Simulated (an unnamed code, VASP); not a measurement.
## One calculation of Zn26MoSe27, two programs

```
CELL_PARAMETERS angstrom
0.00000 8.50140 8.50140
8.50140 0.00000 8.50140
8.50140 8.50140 0.00000
ATOMIC_POSITIONS crystal
Mo 0.99972 0.00034 0.99965
Zn 0.99934 0.99951 0.33518
Zn 0.99939 0.99952 0.66539
Zn 0.99941 0.33539 0.99925
Zn 0.99888 0.33387 0.33333
Zn 0.99946 0.33548 0.66537
Zn 0.99938 0.66596 0.99933
Zn 0.99927 0.66594 0.33528
Zn 0.99974 0.66681 0.66658
Zn 0.33508 0.99963 0.99930
Zn 0.33359 0.99917 0.33332
Zn 0.33532 0.99953 0.66555
Zn 0.33353 0.33384 0.99882
Zn 0.33357 0.33390 0.33334
Zn 0.33326 0.33353 0.66644
Zn 0.33496 0.66602 0.99937
Zn 0.33342 0.66673 0.33311
Zn 0.33329 0.66677 0.66642
Zn 0.66566 0.99967 0.99936
Zn 0.66549 0.99955 0.33543
Zn 0.66660 0.99995 0.66663
Zn 0.66562 0.33552 0.99926
Zn 0.66654 0.33355 0.33312
Zn 0.66658 0.33346 0.66649
Zn 0.66665 0.66689 0.99958
Zn 0.66656 0.66673 0.33310
Zn 0.66661 0.66682 0.66662
Se 0.08258 0.08295 0.08257
Se 0.08294 0.08324 0.41661
Se 0.08270 0.08301 0.75116
Se 0.08292 0.41717 0.08274
Se 0.08293 0.41721 0.41657
Se 0.08342 0.41668 0.74972
Se 0.08251 0.75195 0.08263
Se 0.08349 0.75005 0.41640
Se 0.08344 0.75006 0.74975
Se 0.41681 0.08325 0.08275
Se 0.41672 0.08326 0.41674
Se 0.41644 0.08366 0.74975
Se 0.41680 0.41721 0.08276
Se 0.41667 0.41686 0.41655
Se 0.41670 0.41689 0.74951
Se 0.41649 0.75012 0.08327
Se 0.41668 0.74991 0.41654
Se 0.41645 0.75011 0.74980
Se 0.75130 0.08304 0.08274
Se 0.74983 0.08363 0.41644
Se 0.74989 0.08360 0.74981
Se 0.74985 0.41676 0.08328
Se 0.74964 0.41686 0.41659
Se 0.74992 0.41669 0.74976
Se 0.74985 0.75014 0.08328
Se 0.74978 0.75010 0.41643
Se 0.74993 0.75015 0.74977
```

Alike in both runs: functional PBE; k mesh 1 × 1 × 1; occupations gaussian, width 0.05 eV; collinear spin.

The unnamed code relaxed the structure, and its values are those at the end. VASP's run is a single point on that final structure, the one shown.

|  | VASP | unnamed code |
| --- | --- | --- |
| version | VASP 6.6.1 | unnamed code |
| potentials or method | VASP PAW PBE potentials, release 64 (Mo_sv, Zn, Se) | scalar-relativistic, plane waves, PAW |
| plane-wave cutoff (eV) | 400 | 420 |
| valence electrons in the cell | 488 | 758 |

VASP gave:

```
rms of the force components (eV/Å)                            : 0.003
net moment per atom (μB)                                      : 0.01
size of the moment on the site where the two differ most (μB) : 0.22
```

Q: What did the unnamed code give for the same quantities?

A: rms of the force components (eV/Å): 0.002; net moment per atom (μB): 0.01; size of the moment on the site where the two differ most (μB): 0.17.

Site moments also hang on the region over which each program counts them. With one functional, cell and mesh, what is left measures potentials, basis and numerics. VASP's potentials hold 488 valence electrons a cell and the unnamed code's 758, so a difference there can come from the potentials and not from the codes. The unnamed code's warnings: seeded moment not kept.

Cost of the runs:

- unnamed code: 108 s of wall time on 8 threads of an Arm Neoverse V2, started by `dft run input.yaml --threads 8 --pin off --max-ram 16384MiB --backend cpu --events-out ev --progress --plain --runs-dir out`.

Each time is that of a single run on a shared host, so it is rough. The unnamed code's time covers its whole relaxation, of 4 steps. The unnamed code was a development build. These times show the scale of the cost.
